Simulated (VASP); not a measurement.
# Zr2TaGe2 (P4/mmm) in VASP: a series of runs

Zr2TaGe2 is run at these levels: PBE; tasks: single point.

Everything below comes from runs of VASP 6.6.1. Logs are shortened: lines on timing, memory, paths and dates and some standing lists are left out, and cuts for length are marked.

## 1. The cell of the first run

It takes space group P4/mmm (No. 123, tetragonal). The conventional cell has a = 4.638 Å, b = 4.638 Å, c = 4.466 Å, α = 90.00°, β = 90.00°, γ = 90.00°. Zr (site symmetry mmm) has 4 Ge at 2.32 Å and 4 Ta at 3.22 Å and 4 Zr at 3.28 Å within 3.3 Å. Ta (site symmetry 4/mmm) has 2 Ge at 2.23 Å within 3.0 Å. Within 3.0 Å of Ge (site symmetry 4/mmm) lie 2 Ta at 2.23 Å and 4 Zr at 2.32 Å. Ge (site symmetry 4/mmm) has 4 Zr at 2.32 Å within 3.1 Å.

The cell was generated, and may not be a known phase.

## 2. Single point, PBE

Input file INCAR:

```
PREC = Accurate ; ENCUT = 520
EDIFF = 1E-6 ; ISMEAR = 0
SIGMA = 0.1 ; LREAL = F
LASPH = T ; NELM = 60
ALGO = Normal ; ISIF = 2
LWAVE = F ; LCHARG = F
GGA = PE ; NBANDS = 40
```

Input file KPOINTS:

```
Automatic mesh
0
Gamma
  4 4 4
```

Input file POSCAR:

```
Zr2TaGe2
1.0
    4.6383865500      0.0000000000      0.0000000000
    0.0000000000      4.6383865500      0.0000000000
    0.0000000000      0.0000000000      4.4662661600
Zr Ta Ge
2 1 2
Direct
    0.0000000000      0.5000000000      0.0000000000
    0.5000000000      0.0000000000      0.0000000000
    0.5000000000      0.5000000000      0.5000000000
    0.5000000000      0.5000000000      0.0000000000
    0.0000000000      0.0000000000      0.0000000000
```

Potentials or basis: VASP PAW PBE potentials, release 64 (Zr_sv, Ta_pv, Ge_d).

Started as:

```
> cat potpaw_PBE.64/Zr_sv/POTCAR potpaw_PBE.64/Ta_pv/POTCAR potpaw_PBE.64/Ge_d/POTCAR > POTCAR
> mpirun -np 1 vasp_std > vasp.out
```

OUTCAR:

```text
PREC = Accurate
   ENCUT = 520
   EDIFF = 1E-6
   ISMEAR = 0
   LREAL = F
   LASPH = T
   NELM = 60
   ISIF = 2
   GGA = PE

 ion  position               nearest neighbor table
   1  0.000  0.500  0.000-   4 2.32   5 2.32   5 2.32   4 2.32   3 3.22   3 3.22   3 3.22   3 3.22
                             2 3.28   2 3.28   2 3.28   2 3.28
   2  0.500  0.000  0.000-   4 2.32   5 2.32   4 2.32   5 2.32   3 3.22   3 3.22   3 3.22   3 3.22
                             1 3.28   1 3.28   1 3.28   1 3.28
   3  0.500  0.500  0.500-   4 2.23   4 2.23   1 3.22   1 3.22   2 3.22   2 3.22   2 3.22   2 3.22
                             1 3.22   1 3.22
   4  0.500  0.500  0.000-   3 2.23   3 2.23   1 2.32   2 2.32   2 2.32   1 2.32
   5  0.000  0.000  0.000-   1 2.32   2 2.32   1 2.32   2 2.32

  LATTYP: Found a simple tetragonal cell.
 ALAT       =     4.6383865500
 C/A-ratio  =     0.9628921850

  Lattice vectors:

 A1 = (   4.6383865500,   0.0000000000,   0.0000000000)
 A2 = (   0.0000000000,   4.6383865500,   0.0000000000)
 A3 = (   0.0000000000,   0.0000000000,   4.4662661600)

Analysis of symmetry for initial positions (statically):
=====================================================================
 Subroutine PRICEL returns:
 Original cell was already a primitive cell.

 Routine SETGRP: Setting up the symmetry group for a
 simple tetragonal supercell.

 Subroutine GETGRP returns: Found 16 space group operations
 (whereof 16 operations were pure point group operations)
 out of a pool of 16 trial point group operations.

The static configuration has the point symmetry D_4h.

Analysis of symmetry for dynamics (positions and initial velocities):
=====================================================================
 Subroutine PRICEL returns:
 Original cell was already a primitive cell.

 Routine SETGRP: Setting up the symmetry group for a
 simple tetragonal supercell.

 Subroutine GETGRP returns: Found 16 space group operations
 (whereof 16 operations were pure point group operations)
 out of a pool of 16 trial point group operations.

The dynamic configuration has the point symmetry D_4h.

 Subroutine INISYM returns: Found 16 space group operations
 (whereof 16 operations are pure point group operations),
 and found     1 'primitive' translations

----------------------------------------------------------------------------------------

                                     Primitive cell

  volume of cell :      96.0901
[... 89 lines left out ...]
   LREAL  =      F    real-space projection
   EDIFFG = 0.1E-04   stopping-criterion for IOM
   NSW    =      0    number of steps for IOM
   IBRION =     -1    ionic relax: 0-MD 1-quasi-New 2-CG
   NFREE  =      0    steps in history (QN), initial steepest desc. (CG)
   ISIF   =      2    stress and relaxation
   ISYM   =      2    0-nonsym 1-usesym 2-fastsym
   POTIM  = 0.5000    time-step for ionic-motion
   TEBEG  =    0.0;   TEEND  =   0.0 temperature during run
   PSTRESS=    0.0 pullay stress
   NELECT =      63.0000    total number of electrons
   NUPDOWN=      -1.0000    fix difference up-down
   EMIN   =  10.00;   EMAX   =-10.00  energy-range for DOS
   EFERMI =   0.00;   METHOD = LEGACY
   ISMEAR =     0;   SIGMA  =   0.10  broadening in eV -4-tet -1-fermi 0-gaus
   EFERMI_NEDOS =   21; number of points for ismear=-14 and -15
   IALGO  =     38    algorithm
   IMIX   =      4    mixing-type and parameters
     AMIX     =   0.40;   BMIX     =  1.00
     AMIX_MAG =   1.60;   BMIX_MAG =  1.00
  volume/ion in A,a.u.               =      19.22       129.69
  Fermi-wavevector in a.u.,A,eV,Ry     =   1.422205  2.687578 27.520054  2.022667
  Thomas-Fermi vector in A             =   2.542933
   LORBIT       =      0    0 simple, 1 ext, 2 COOP (PROOUT), +10 PAW based schemes
   GGA     = PE    functional components
   LHFCALC =     F    Hartree Fock is set to
   AEXX    =    0.0000 exact exchange contribution
   IVDW    =     0    specifies the selected vdW correction
   LEPSILON=     F    determine dielectric tensor
   LRPA    =     F    only Hartree local field effects (RPA)
 non-spin polarized calculation
 Gauss-broadening in eV      SIGMA  =   0.10
  energy-cutoff  :      520.00
  volume of cell :       96.09
 maximum number of plane-waves:      2616
 NGX is ok and might be reduce to    36

 number of electron      63.0000024 magnetization

 Free energy of the ion-electron system (eV)
  ---------------------------------------------------
  ext. energy  EPLUGINS =         0.00000000
  ---------------------------------------------------
  free energy    TOTEN  =       -28.91915829 eV

  energy without entropy =      -28.90313856  energy(sigma->0) =      -28.91114842

 E-fermi :   7.5170     XC(G=0): -11.3343

 val. band max:        7.4315756108   @ k =   0.5000   0.2500   0.2500
 cond. band min:       7.5454556307   @ k =   0.2500   0.2500   0.5000
 fundamental gap:      0.1138800198
 Fermi energy:         7.5170128738

 k-point     1 :       0.0000    0.0000    0.0000
  band No.  band energies     occupation
      1     -40.3592      2.00000
      2     -40.2648      2.00000
      3     -27.2105      2.00000
      4     -27.0403      2.00000
      5     -27.0403      2.00000
      6     -19.0378      2.00000
[... 763 lines left out ...]
     39      11.7422      0.00000
     40      12.3571      0.00000

------------------------ aborting loop because EDIFF is reached ----------------------------------------

  FORCE on cell =-STRESS in cart. coord.  units (eV):
  Direction    XX          YY          ZZ          XY          YZ          ZX
  --------------------------------------------------------------------------------------
  -------------------------------------------------------------------------------------
  Total       44.0823606     44.0823606     19.7698410      0.0000000      0.0000000      0.0000000
  in kB      735.0162616    735.0162616    329.6364899      0.0000000      0.0000000      0.0000000
  external PRESSURE =     599.8896710 kB  Pullay stress =       0.0000000 kB

 VOLUME and BASIS-vectors are now :
 -----------------------------------------------------------------------------
  energy-cutoff  :      520.00
  volume of cell :       96.09
      direct lattice vectors                 reciprocal lattice vectors
     4.638386550  0.000000000  0.000000000     0.215592208  0.000000000  0.000000000
     0.000000000  4.638386550  0.000000000     0.000000000  0.215592208  0.000000000
     0.000000000  0.000000000  4.466266160     0.000000000  0.000000000  0.223900673

 POSITION                                       TOTAL-FORCE (eV/Angst)
 -----------------------------------------------------------------------------------
      0.00000      2.31919      0.00000         0.000000      0.000000      0.000000
      2.31919      0.00000      0.00000         0.000000      0.000000      0.000000
      2.31919      2.31919      2.23313         0.000000      0.000000      0.000000
      2.31919      2.31919      0.00000         0.000000      0.000000      0.000000
      0.00000      0.00000      0.00000         0.000000      0.000000      0.000000
 -----------------------------------------------------------------------------------
    total drift:                                0.000000      0.000000     -0.000000

  FREE ENERGIE OF THE ION-ELECTRON SYSTEM (eV)
  ---------------------------------------------------
  free  energy   TOTEN  =       -28.9191582873 eV

  energy  without entropy=      -28.9031385601  energy(sigma->0) =      -28.91114842
```

OSZICAR:

```text
N       E                     dE             d eps       ncg     rms          rms(c)
DAV:   1     0.810501142334E+03    0.81050E+03   -0.31236E+04  1840   0.343E+03
DAV:   2     0.988625812531E+02   -0.71164E+03   -0.68237E+03  1440   0.928E+02
DAV:   3    -0.203971789985E+02   -0.11926E+03   -0.11435E+03  1880   0.220E+02
DAV:   4    -0.322593926222E+02   -0.11862E+02   -0.11737E+02  2360   0.718E+01
DAV:   5    -0.326889255208E+02   -0.42953E+00   -0.42933E+00  2088   0.110E+01    0.395E+01
DAV:   6    -0.293609766625E+02    0.33279E+01   -0.83974E+00  2008   0.492E+01    0.180E+01
DAV:   7    -0.290915097326E+02    0.26947E+00   -0.34603E+00  2096   0.152E+01    0.533E+00
DAV:   8    -0.289277673483E+02    0.16374E+00   -0.92814E-01  2120   0.780E+00    0.195E+00
DAV:   9    -0.289220508657E+02    0.57165E-02   -0.16673E-01  2048   0.471E+00    0.787E-01
DAV:  10    -0.289195672248E+02    0.24836E-02   -0.31646E-02  2024   0.161E+00    0.206E-01
DAV:  11    -0.289191332875E+02    0.43394E-03   -0.34000E-03  2040   0.488E-01    0.492E-02
DAV:  12    -0.289191638264E+02   -0.30539E-04   -0.20354E-04  1952   0.983E-02    0.220E-02
DAV:  13    -0.289191587185E+02    0.51079E-05   -0.69577E-05  1912   0.737E-02    0.111E-02
DAV:  14    -0.289191584107E+02    0.30777E-06   -0.14927E-05  1840   0.362E-02    0.302E-03
DAV:  15    -0.289191582873E+02    0.12334E-06   -0.93631E-07  1120   0.114E-02
   1 F= -.28919158E+02 E0= -.28911148E+02  d E =-.160197E-01
```

Wall time 35 s (1 thread of Intel Xeon 6975P-C (Granite Rapids), shared host); peak memory 0.23 GiB.

Results:

```yaml
Free_energy: -28.9192 eV
Pressure: 60.0 GPa
Band_gap_on_the_k_mesh: zero (an odd number of electrons rules out a gap without spin polarisation)
```

Caveat: the stress differs along the axes, from 33 to 74 GPa; spin-orbit coupling is left out, which moves the levels of the heavy elements.

## 3. Single point, PBE

This run uses another cell than the first one, of 27.16 Å³/atom.

Input file INCAR:

```
SYSTEM = Zr2TaGe2
  ALGO = Normal
  EDIFF = 1E-6
  ENCUT = 520
  GGA = PE
  ISIF = 2
  ISMEAR = 0
  LASPH = .TRUE.
  LCHARG = .TRUE.
  LELF = .TRUE.
  LREAL = .FALSE.
  LVHAR = .TRUE.
  LWAVE = .FALSE.
  NBANDS = 40
  NELM = 100
  PREC = Accurate
  SIGMA = 0.1
```

Input file KPOINTS:

```
k-points
0
G
  4 4 4
  0 0 0
```

Edit POSCAR of step 2 so:

```diff
@@ -2,5 +2,5 @@
 1.0
-    4.6383865500      0.0000000000      0.0000000000
-    0.0000000000      4.6383865500      0.0000000000
-    0.0000000000      0.0000000000      4.4662661600
+    5.3086736177      0.0000000000      0.0000000000
+    0.0000000000      5.3086736177      0.0000000000
+    0.0000000000      0.0000000000      4.8190538914
 Zr Ta Ge
```

Potentials or basis: VASP PAW PBE potentials, release 64 (Zr_sv, Ta_pv, Ge_d).

Started as:

```
> cat potpaw_PBE.64/Zr_sv/POTCAR potpaw_PBE.64/Ta_pv/POTCAR potpaw_PBE.64/Ge_d/POTCAR > POTCAR
> mpirun -np 1 vasp_std > vasp.out
```

OUTCAR:

```text
SYSTEM = Zr2TaGe2
   EDIFF = 1E-6
   ENCUT = 520
   GGA = PE
   ISIF = 2
   ISMEAR = 0
   LASPH = .TRUE.
   LREAL = .FALSE.
   NELM = 100
   PREC = Accurate

 ion  position               nearest neighbor table
   1  0.000  0.500  0.000-   4 2.65   5 2.65   5 2.65   4 2.65   3 3.58   3 3.58   3 3.58   3 3.58
                             2 3.75   2 3.75   2 3.75   2 3.75
   2  0.500  0.000  0.000-   4 2.65   5 2.65   4 2.65   5 2.65   3 3.58   3 3.58   3 3.58   3 3.58
                             1 3.75   1 3.75   1 3.75   1 3.75
   3  0.500  0.500  0.500-   4 2.41   4 2.41   1 3.58   1 3.58   2 3.58   2 3.58   2 3.58   2 3.58
                             1 3.58   1 3.58
   4  0.500  0.500  0.000-   3 2.41   3 2.41   1 2.65   2 2.65   2 2.65   1 2.65
[... 973 lines left out ...]
  Total        0.1223791      0.1223791      0.0063180      0.0000000      0.0000000      0.0000000
  in kB        1.4437234      1.4437234      0.0745339      0.0000000      0.0000000      0.0000000
  external PRESSURE =       0.9873269 kB  Pullay stress =       0.0000000 kB

 VOLUME and BASIS-vectors are now :
 -----------------------------------------------------------------------------
  energy-cutoff  :      520.00
  volume of cell :      135.81
      direct lattice vectors                 reciprocal lattice vectors
     5.308673618  0.000000000  0.000000000     0.188370970  0.000000000  0.000000000
     0.000000000  5.308673618  0.000000000     0.000000000  0.188370970  0.000000000
     0.000000000  0.000000000  4.819053891     0.000000000  0.000000000  0.207509611

 POSITION                                       TOTAL-FORCE (eV/Angst)
 -----------------------------------------------------------------------------------
      0.00000      2.65434      0.00000         0.000000      0.000000      0.000000
      2.65434      0.00000      0.00000         0.000000      0.000000      0.000000
      2.65434      2.65434      2.40953         0.000000      0.000000      0.000000
      2.65434      2.65434      0.00000         0.000000      0.000000      0.000000
      0.00000      0.00000      0.00000         0.000000      0.000000      0.000000
 -----------------------------------------------------------------------------------
    total drift:                               -0.000000      0.000000     -0.000000

  FREE ENERGIE OF THE ION-ELECTRON SYSTEM (eV)
  ---------------------------------------------------
  free  energy   TOTEN  =       -34.8658811978 eV

  energy  without entropy=      -34.8425676741  energy(sigma->0) =      -34.85422444
```

OSZICAR:

```text
N       E                     dE             d eps       ncg     rms          rms(c)
DAV:   1     0.798155797938E+03    0.79816E+03   -0.30720E+04  1768   0.295E+03
DAV:   2     0.890689939444E+02   -0.70909E+03   -0.68311E+03  1448   0.892E+02
DAV:   3    -0.263655444995E+02   -0.11543E+03   -0.11130E+03  1960   0.210E+02
DAV:   4    -0.378184895473E+02   -0.11453E+02   -0.11366E+02  2288   0.677E+01
DAV:   5    -0.385880169201E+02   -0.76953E+00   -0.76893E+00  2256   0.137E+01    0.195E+01
DAV:   6    -0.351626389868E+02    0.34254E+01   -0.11605E+01  2208   0.543E+01    0.681E+00
DAV:   7    -0.351603234502E+02    0.23155E-02   -0.40459E+00  2040   0.937E+00    0.406E+00
DAV:   8    -0.348720779865E+02    0.28825E+00   -0.10906E+00  1928   0.439E+00    0.198E+00
DAV:   9    -0.348649164728E+02    0.71615E-02   -0.96286E-02  2080   0.229E+00    0.596E-01
DAV:  10    -0.348656313349E+02   -0.71486E-03   -0.97062E-03  2152   0.772E-01    0.199E-01
DAV:  11    -0.348658545810E+02   -0.22325E-03   -0.11722E-03  2168   0.260E-01    0.536E-02
DAV:  12    -0.348658788791E+02   -0.24298E-04   -0.13410E-04  2160   0.107E-01    0.193E-02
DAV:  13    -0.348658797749E+02   -0.89585E-06   -0.28938E-05  2056   0.356E-02    0.511E-03
DAV:  14    -0.348658808698E+02   -0.10949E-05   -0.28831E-06  1480   0.149E-02    0.186E-03
DAV:  15    -0.348658811978E+02   -0.32800E-06   -0.74834E-07  1176   0.726E-03
   1 F= -.34865881E+02 E0= -.34854224E+02  d E =-.233135E-01
```

Wall time 48 s (1 thread of Intel Xeon 6975P-C (Granite Rapids), shared host); peak memory 0.28 GiB.

What came out:

| Item | Value |
| --- | --- |
| Free energy | -34.8659 eV |
| Pressure | 0.1 GPa |
| Band gap on the k mesh | zero (an odd number of electrons rules out a gap without spin polarisation) |

Caveat: spin-orbit coupling is left out, which moves the levels of the heavy elements.

## 4. Single point, PBE

Input file INCAR:

```
PREC = Accurate
ENCUT = 500
EDIFF = 1E-6
ISMEAR = 0
SIGMA = 0.2
LREAL = F
LASPH = T
NELM = 120
ALGO = Normal
ISIF = 2
LWAVE = F
LCHARG = F
GGA = PE
NBANDS = 74
GGA_COMPAT = F
```

Input file KPOINTS:

```
Automatic mesh
0
Gamma
  4 4 2
```

Input file POSCAR:

```
Zr2TaGe2
1.0
    0.0000000000      0.0000000000      4.8208076132
    5.3085137008      0.0000000000      0.0000000000
    0.0000000000     10.6170274015      0.0000000000
Zr Ta Ge
4 2 4
Direct
    0.0000000000      0.0000000000      0.2500000000
    0.0000000000      0.0000000000      0.7500000000
    0.0000000000      0.5000000000      0.0000000000
    0.0000000000      0.5000000000      0.5000000000
    0.5000000000      0.5000000000      0.2500000000
    0.5000000000      0.5000000000      0.7500000000
    0.0000000000      0.5000000000      0.2500000000
    0.0000000000      0.5000000000      0.7500000000
    0.0000000000      0.0000000000      0.0000000000
    0.0000000000      0.0000000000      0.5000000000
```

Started as:

```
> cat potpaw_PBE.64/Zr_sv/POTCAR potpaw_PBE.64/Ta_pv/POTCAR potpaw_PBE.64/Ge_d/POTCAR > POTCAR
> mpirun -np 1 vasp_std > vasp.out
```

Wall time 6.7 min (1 thread of Oxide Virtual Turin-like, shared host); peak memory 0.45 GiB.

It converged, with:

```yaml
Free_energy: -69.8040 eV
Pressure: 0.1 GPa
Band_gap_on_the_k_mesh: zero (bands 63 and 64 overlap by 0.92 eV)
```

Stress tensor (GPa, compression positive):
```
 0.15  0.00  0.00
 0.00  0.16  0.00
 0.00  0.00 -0.03
```

Levels at points of the mesh, in eV from the Fermi level:
```
           k point  band 59  band 60  band 61  band 62  band 63  band 64  band 65  band 66  band 67  band 68
(0.00, 0.00, 0.00)    -1.12    -1.09    -1.00    -0.87    -0.22     0.50     0.62     1.19     1.21     1.31
(0.50, 0.00, 0.00)    -0.45    -0.45    -0.17    -0.07     0.00     0.12     0.72     0.72     0.77     1.08
(0.00, 0.50, 0.00)    -1.12    -1.09    -0.22    -0.19    -0.19    -0.10    -0.10    -0.10     0.40     0.50
(0.50, 0.50, 0.00)    -0.86    -0.38    -0.17    -0.04     0.00     0.12     0.74     0.74     1.03     1.03
(0.00, 0.00, 0.50)    -0.99    -0.99    -0.97    -0.97    -0.66    -0.66     0.74     0.74     1.27     1.27
(0.50, 0.00, 0.50)    -0.67    -0.67    -0.35    -0.35    -0.07    -0.07     0.45     0.45     1.16     1.16
(0.00, 0.50, 0.50)    -1.11    -1.11    -0.58    -0.58    -0.19    -0.19     0.05     0.05     0.48     0.48
(0.50, 0.50, 0.50)    -0.65    -0.65    -0.06    -0.06     0.25     0.25     0.46     0.46     1.06     1.06
```

Caveat: spin-orbit coupling is left out, which moves the levels of the heavy elements.

## 5. The runs side by side

```csv
cell,k mesh,cutoff (eV),smearing,gap on the mesh (eV),pressure (GPa)
"a = 4.638, b = 4.638, c = 4.466 Å, 5 atoms, atomic positions A",4 × 4 × 4,520,gaussian 0.1 eV,none,60.0
"a = 5.309, b = 5.309, c = 4.819 Å, 5 atoms, atomic positions A",4 × 4 × 4,520,gaussian 0.1 eV,none,0.1
"a = 4.821, b = 5.309, c = 10.617 Å, 10 atoms, atomic positions B",4 × 4 × 2,500,gaussian 0.2 eV,none,0.1
```

Alike in all rows: task single point; level PBE; potentials or basis VASP PAW PBE potentials, release 64 (Zr_sv, Ta_pv, Ge_d); no spin polarisation.

Caveats: spin-orbit coupling is left out, which moves the levels of the heavy elements; the stress differs along the axes, from 33 to 74 GPa (at least some runs).

Total energies depend on the potentials used, so only differences within one code and one set of settings carry meaning.

The gap in the log of VASP goes by the Fermi energy; the results here count the filled bands.